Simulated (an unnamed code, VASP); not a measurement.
## One calculation of GaP, two programs

The input INCAR:

```
  PREC = Accurate
  ENCUT = 500
  EDIFF = 1E-6
  ISMEAR = 0
  SIGMA = 0.01
  LREAL = False
  LASPH = True
  NELM = 120
  ALGO = Normal
  ISIF = 2
  LWAVE = False
  LCHARG = False
  GGA = PS
  NBANDS = 16
  GGA_COMPAT = False
```

The input KPOINTS:

```
regular mesh
0
Gamma
  8 8 8
```

Contents of POSCAR:

```
GaP
1.0
    0.0000000000      2.6775579547      2.6775579547
    2.6775579547      0.0000000000      2.6775579547
    2.6775579547      2.6775579547      0.0000000000
Ga P
1 1
Direct
    0.0000000000      0.0000000000      0.0000000000
    0.7500000000      0.7500000000      0.7500000000
```

Input for the unnamed code:

```yaml
crystal:
  lattice:
    - [0.0, 2.6775579547, 2.6775579547]
    - [2.6775579547, 0.0, 2.6775579547]
    - [2.6775579547, 2.6775579547, 0.0]
  atoms:
    - { symbol: Ga, position: [0.0, 0.0, 0.0] }
    - { symbol: P, position: [0.75, 0.75, 0.75] }
basis:
  ecutwfc: 420
kpoints:
  mp_grid: { grid: [8, 8, 8] }
hamiltonian:
  xc: pbesol
scf:
  occupations: { method: fixed }
output:
  forces: true
  eigenvalues: true
  stress: true
```

Alike in both runs: task single point; functional PBEsol; k mesh 8 × 8 × 8; no spin polarisation.

|  | VASP | unnamed code |
| --- | --- | --- |
| version | VASP 6.6.1 | unnamed code |
| potentials or method | VASP PAW PBE potentials, release 64 (Ga_d, P) | scalar-relativistic, plane waves, PAW |
| plane-wave cutoff (eV) | 500 | 420 |
| occupations | gaussian, width 0.01 eV | fixed |
| valence electrons in the cell | 18 | 18 |

|  | VASP | unnamed code | unnamed code less VASP |
| --- | --- | --- | --- |
| gap on the k mesh at the Fermi level (eV) | 1.40 | 1.40 | -0.003 |
| pressure (GPa) | 4.2 | 4.4 | +0.12 |

VASP's potentials were made for PBE, not for PBEsol.

How long it took:

|  | unnamed code | VASP |
| --- | --- | --- |
| wall time | 2.1 s | not given |
| run on | 1 thread | 1 core |
| processor | Arm Neoverse V1 | Intel Xeon 8259CL |
| launch command | `dft run input.yaml --threads 1 --pin off --max-ram 3072MiB --backend cpu --events-out ev --progress --plain --runs-dir out` | `mpirun -np 1 vasp_std > vasp.out` |

Each run was timed once on a host shared with other jobs, which can slow it. A run may also have computed things that aren't shown. The unnamed code was a development build. These times show the scale of the cost.
